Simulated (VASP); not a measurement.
A run of VASP 6.6.1 is set up as follows.

The input INCAR:

```
ALGO     = Normal         # electronic algorithm
EDIFF    = 1E-6           # SCF threshold, eV
ENCUT    = 520            # plane-wave cutoff, eV
GGA      = PS             # functional
ISIF     = 2              # what is computed and relaxed
ISMEAR   = 0              # smearing method
ISPIN    = 2              # spin polarisation
LASPH    = True           # aspherical terms in the spheres
LCHARG   = False          # write CHGCAR
LORBIT   = 11             # projections on sites
LREAL    = False          # projectors in reciprocal space
LWAVE    = False          # write WAVECAR
MAGMOM   = 0 0 0 0 0 0 0 0 0 0 0 0 0 # initial moments
NBANDS   = 73             # bands
NELM     = 150            # most SCF steps
PREC     = Accurate       # precision mode
SIGMA    = 0.02           # smearing width, eV
```

File KPOINTS:

```
k-points
0
Gamma
  2 2 1
```

POSCAR

```
Zn6O7
1.0
    5.6348810000      0.0000000000      0.0000000000
   -2.8174400000      5.4554530000      0.0000000000
    0.0000000000      0.0000000000     17.4682400000
Zn O
6 7
Direct
    0.3333333925      0.0000000000      0.0572467518
    0.5000191437      0.6236616831      0.0451779916
    0.9984294435      0.2676642985      0.0597621168
    0.9119417232      0.6881137093      0.1565319689
    0.2812107161      0.2758383218      0.2042915600
    0.5708523510      0.9057172704      0.1881372136
    0.1678328837      0.6586782069      0.0436892326
    0.3369517588      0.2863344254      0.0261226660
    0.7724452624      0.9166751139      0.0807159737
    0.8593525749      0.3469321429      0.1526142302
    0.2604880578      0.9655649128      0.1791406003
    0.5559112422      0.5923656569      0.2021358191
    0.8949554016      1.2122945611      0.2191756582
```

Potentials or basis: VASP PAW PBE potentials, release 64 (Zn, O).

The run is started by

```bash
$ cat potpaw_PBE.64/Zn/POTCAR potpaw_PBE.64/O/POTCAR > POTCAR
$ mpirun -np 1 vasp_std > vasp.out
```

Task: Predict the net moment.

Result: 0.00 μB per cell.

Task: What does it give for the band gap on the k mesh?

Result: 1.41 eV (least direct gap 1.47 eV).

Forces in eV/Å, atoms in the order of the input:
```
Zn  -0.412 -0.560  0.045
Zn   0.095 -0.085  0.008
Zn  -0.026  0.181 -0.082
Zn   0.108 -0.003  0.004
Zn  -0.143  0.014  0.015
Zn   0.040  0.085  0.035
O   -0.003 -0.180 -0.047
O    0.011  0.219 -0.042
O   -0.054  0.119 -0.077
O    0.010  0.111 -0.033
O    0.056  0.074  0.004
O    0.062  0.079 -0.010
O    0.257 -0.055  0.178
```

Caveat: the k points lie up to 0.63 Å⁻¹ apart; there is no dipole correction, which matters where the two faces differ; the PAW data sets were made with another functional, which shifts forces and pressure a little.

Timing: the PBEsol single point behind this (13 atoms in its input) took 9.3 min of wall time on one MPI rank of Intel Xeon 6975P-C (Granite Rapids). The host was shared, so the time is rough.
